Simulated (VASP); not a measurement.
# CrBiF3 (Pm-3m) in VASP: single point with r2SCAN

Aim: the single point of CrBiF3 with r2SCAN.

Everything below comes from runs of VASP 6.6.1. Logs are shortened: lines on timing, memory, paths and dates and some standing lists are left out, and cuts for length are marked.

## 1. The cell of the first run

Symmetry: Pm-3m, No. 221, cubic system. The conventional cell has a = 3.828 Å, b = 3.828 Å, c = 3.828 Å, α = 90.00°, β = 90.00°, γ = 90.00°. Bi (site symmetry m-3m) has 12 F at 2.71 Å and 8 Cr at 3.32 Å within 3.6 Å. Within 2.5 Å of Cr (site symmetry m-3m) lie 6 F at 1.91 Å. Within 2.5 Å of F (site symmetry 4/mmm) lie 2 Cr at 1.91 Å.

## 2. Single point, r2SCAN

POSCAR reads:

```
CrBiF3
1.0
    3.8281916900      0.0000000000      0.0000000000
    0.0000000000      3.8281916900      0.0000000000
    0.0000000000      0.0000000000      3.8281916900
Bi Cr F
1 1 3
Direct
    0.5000000000      0.5000000000      0.5000000000
    0.0000000000      0.0000000000      0.0000000000
    0.5000000000      0.0000000000      0.0000000000
    0.0000000000      0.5000000000      0.0000000000
    0.0000000000      0.0000000000      0.5000000000
```

INCAR.step1 reads:

```
SYSTEM = CrBiF3
  PREC = Accurate
  ENCUT = 520
  ISMEAR = -1
  SIGMA = 0.1
  LREAL = .False.
  LASPH = .True.
  NELM = 100
  NBANDS = 32
  GGA = PE
  ALGO = Normal
  EDIFF = 1E-4
  LWAVE = .True.
  LCHARG = .False.
```

INCAR.step2 reads:

```
SYSTEM = CrBiF3
  PREC = Accurate
  ENCUT = 520
  EDIFF = 1E-7
  ISMEAR = -1
  SIGMA = 0.1
  LREAL = .False.
  LASPH = .True.
  NELM = 100
  ALGO = Normal
  ISIF = 2
  LWAVE = .False.
  LCHARG = .False.
  METAGGA = R2SCAN
  LMIXTAU = .True.
  NBANDS = 32
  ISTART = 1
```

KPOINTS reads:

```
regular mesh
0
Gamma
  5 5 5
  0 0 0
```

Potentials or basis: VASP PAW PBE potentials, release 64 (Bi_d, Cr_pv, F).

Launch:

```
> cat potpaw_PBE.64/Bi_d/POTCAR potpaw_PBE.64/Cr_pv/POTCAR potpaw_PBE.64/F/POTCAR > POTCAR
> cp INCAR.step1 INCAR
> mpirun -np 1 vasp_std > vasp.out
> cp INCAR.step2 INCAR
> mpirun -np 1 vasp_std > vasp.out
```

OUTCAR:

```text
SYSTEM = CrBiF3
   PREC = Accurate
   ENCUT = 520
   EDIFF = 1E-7
   ISMEAR = -1
   LREAL = .False.
   LASPH = .True.
   NELM = 100
   ISIF = 2
   METAGGA = R2SCAN
   ISTART = 1

 ion  position               nearest neighbor table
   1  0.500  0.500  0.500-   3 2.71   4 2.71   5 2.71   3 2.71   4 2.71   3 2.71   5 2.71   3 2.71
                             4 2.71   5 2.71   4 2.71   5 2.71   2 3.32   2 3.32   2 3.32   2 3.32
   2  0.000  0.000  0.000-   3 1.91   4 1.91   5 1.91   5 1.91   4 1.91   3 1.91   1 3.32   1 3.32
                             1 3.32   1 3.32   1 3.32   1 3.32   1 3.32   1 3.32
   3  0.500  0.000  0.000-   2 1.91   2 1.91   1 2.71   1 2.71   1 2.71   1 2.71
   4  0.000  0.500  0.000-   2 1.91   2 1.91   1 2.71   1 2.71   1 2.71   1 2.71
   5  0.000  0.000  0.500-   2 1.91   2 1.91   1 2.71   1 2.71   1 2.71   1 2.71

  LATTYP: Found a simple cubic cell.
 ALAT       =     3.8281916900

  Lattice vectors:

 A1 = (   3.8281916900,   0.0000000000,   0.0000000000)
 A2 = (   0.0000000000,   3.8281916900,   0.0000000000)
 A3 = (   0.0000000000,   0.0000000000,   3.8281916900)

Analysis of symmetry for initial positions (statically):
=====================================================================
 Subroutine PRICEL returns:
 Original cell was already a primitive cell.

 Routine SETGRP: Setting up the symmetry group for a
 simple cubic supercell.

 Subroutine GETGRP returns: Found 48 space group operations
 (whereof 48 operations were pure point group operations)
 out of a pool of 48 trial point group operations.

The static configuration has the point symmetry O_h .

Analysis of symmetry for dynamics (positions and initial velocities):
=====================================================================
 Subroutine PRICEL returns:
 Original cell was already a primitive cell.

 Routine SETGRP: Setting up the symmetry group for a
 simple cubic supercell.

 Subroutine GETGRP returns: Found 48 space group operations
 (whereof 48 operations were pure point group operations)
 out of a pool of 48 trial point group operations.

The dynamic configuration has the point symmetry O_h .

 Subroutine INISYM returns: Found 48 space group operations
 (whereof 48 operations are pure point group operations),
 and found     1 'primitive' translations

[... 84 lines left out ...]
   NELM   =    100;   NELMIN=  2; NELMDL=  0     # of ELM steps
   EDIFF  = 0.1E-06   stopping-criterion for ELM
   LREAL  =      F    real-space projection
   EDIFFG = 0.1E-05   stopping-criterion for IOM
   NSW    =      0    number of steps for IOM
   IBRION =     -1    ionic relax: 0-MD 1-quasi-New 2-CG
   NFREE  =      0    steps in history (QN), initial steepest desc. (CG)
   ISIF   =      2    stress and relaxation
   ISYM   =      2    0-nonsym 1-usesym 2-fastsym
   POTIM  = 0.5000    time-step for ionic-motion
   TEBEG  =    0.0;   TEEND  =   0.0 temperature during run
   PSTRESS=    0.0 pullay stress
   NELECT =      48.0000    total number of electrons
   NUPDOWN=      -1.0000    fix difference up-down
   EMIN   =  10.00;   EMAX   =-10.00  energy-range for DOS
   EFERMI =   0.00;   METHOD = LEGACY
   ISMEAR =    -1;   SIGMA  =   0.10  broadening in eV -4-tet -1-fermi 0-gaus
   EFERMI_NEDOS =   21; number of points for ismear=-14 and -15
   IALGO  =     38    algorithm
   IMIX   =      4    mixing-type and parameters
     AMIX     =   0.40;   BMIX     =  1.00
     AMIX_MAG =   1.60;   BMIX_MAG =  1.00
  volume/ion in A,a.u.               =      11.22        75.72
  Fermi-wavevector in a.u.,A,eV,Ry     =   1.554157  2.936931 32.863568  2.415404
  Thomas-Fermi vector in A             =   2.658284
   LORBIT       =      0    0 simple, 1 ext, 2 COOP (PROOUT), +10 PAW based schemes
   METAGGA = R2SCAN    functional components
   LHFCALC =     F    Hartree Fock is set to
   AEXX    =    0.0000 exact exchange contribution
   IVDW    =     0    specifies the selected vdW correction
   LEPSILON=     F    determine dielectric tensor
   LRPA    =     F    only Hartree local field effects (RPA)
 non-spin polarized calculation
  energy-cutoff  :      520.00
  volume of cell :       56.10
 maximum number of plane-waves:      1522
   NGX = 15   NGY = 15   NGZ = 15

 number of electron      47.9999967 magnetization

 Free energy of the ion-electron system (eV)
  ---------------------------------------------------
  ext. energy  EPLUGINS =         0.00000000
  ---------------------------------------------------
  free energy    TOTEN  =       -87.85803622 eV

  energy without entropy =      -87.68967883  energy(sigma->0) =      -87.77385753

 E-fermi :  10.1662     XC(G=0): -12.8150

 val. band max:       10.1300688130   @ k =   0.4000   0.2000   0.2000
 cond. band min:      10.2722145420   @ k =   0.4000   0.4000   0.2000
 fundamental gap:      0.1421457290
 Fermi energy:        10.1662044162

 k-point     1 :       0.0000    0.0000    0.0000
  band No.  band energies     occupation
      1     -34.7870      2.00000
      2     -34.7866      2.00000
      3     -34.7866      2.00000
      4     -18.9046      2.00000
      5     -18.1415      2.00000
      6     -18.1415      2.00000
[... 339 lines left out ...]
     31      18.3363      0.00000
     32      18.3363      0.00000

------------------------ aborting loop because EDIFF is reached ----------------------------------------

  FORCE on cell =-STRESS in cart. coord.  units (eV):
  Direction    XX          YY          ZZ          XY          YZ          ZX
  --------------------------------------------------------------------------------------
  -------------------------------------------------------------------------------------
  Total       12.5909028     12.5909028     12.5909028     -0.0000000     -0.0000000      0.0000000
  in kB      359.5724629    359.5724629    359.5724629     -0.0000000     -0.0000000      0.0000000
  external PRESSURE =     359.5724629 kB  Pullay stress =       0.0000000 kB

 VOLUME and BASIS-vectors are now :
 -----------------------------------------------------------------------------
  energy-cutoff  :      520.00
  volume of cell :       56.10
      direct lattice vectors                 reciprocal lattice vectors
     3.828191690  0.000000000  0.000000000     0.261219939  0.000000000  0.000000000
     0.000000000  3.828191690  0.000000000     0.000000000  0.261219939  0.000000000
     0.000000000  0.000000000  3.828191690     0.000000000  0.000000000  0.261219939

 POSITION                                       TOTAL-FORCE (eV/Angst)
 -----------------------------------------------------------------------------------
      1.91410      1.91410      1.91410         0.000000      0.000000      0.000000
      0.00000      0.00000      0.00000         0.000000      0.000000      0.000000
      1.91410      0.00000      0.00000         0.000000      0.000000      0.000000
      0.00000      1.91410      0.00000         0.000000      0.000000      0.000000
      0.00000      0.00000      1.91410         0.000000      0.000000      0.000000
 -----------------------------------------------------------------------------------
    total drift:                                0.000000      0.000000     -0.000000

  FREE ENERGIE OF THE ION-ELECTRON SYSTEM (eV)
  ---------------------------------------------------
  free  energy   TOTEN  =       -87.8580362174 eV

  energy  without entropy=      -87.6896788330  energy(sigma->0) =      -87.77385753
```

OUTCAR.step1:

```text
SYSTEM = CrBiF3
   PREC = Accurate
   ENCUT = 520
   ISMEAR = -1
   LREAL = .False.
   LASPH = .True.
[... 566 lines left out ...]
      1.91410      0.00000      0.00000         0.000000      0.000000      0.000000
      0.00000      1.91410      0.00000         0.000000      0.000000      0.000000
      0.00000      0.00000      1.91410         0.000000      0.000000      0.000000
 -----------------------------------------------------------------------------------
    total drift:                                0.000000      0.000000     -0.000000

  FREE ENERGIE OF THE ION-ELECTRON SYSTEM (eV)
  ---------------------------------------------------
  free  energy   TOTEN  =       -22.9997240213 eV

  energy  without entropy=      -22.8280421164  energy(sigma->0) =      -22.91388307
```

Wall time 51 s (1 thread of Intel Xeon Platinum 8488C (Sapphire Rapids), shared host); peak memory 0.17 GiB.

What came out:

- Free energy: -87.8580 eV
- Pressure: 36.0 GPa
- Band gap on the k mesh: zero (band 24 reaches 10.55 eV, above the bottom of band 25 at 9.82 eV)

Levels at points of the mesh, in eV from the Fermi level:
| k point | band 22 | band 23 | band 24 | band 25 | band 26 | band 27 |
| --- | --- | --- | --- | --- | --- | --- |
| (0.00, 0.00, 0.00) | -1.05 | -1.05 | -1.05 | 1.29 | 1.29 | 2.46 |

Caveat: the PAW data sets were made with another functional, which shifts forces and pressure a little; spin-orbit coupling is left out, which moves the levels of the heavy elements; the run has no spin polarisation; semilocal functionals often make such compounds metallic where correlation or magnetic order opens a gap, which also shifts bond lengths. With open d or f shells a metallic result of r2SCAN can be an artefact of self-interaction; +U or a hybrid may open a gap.
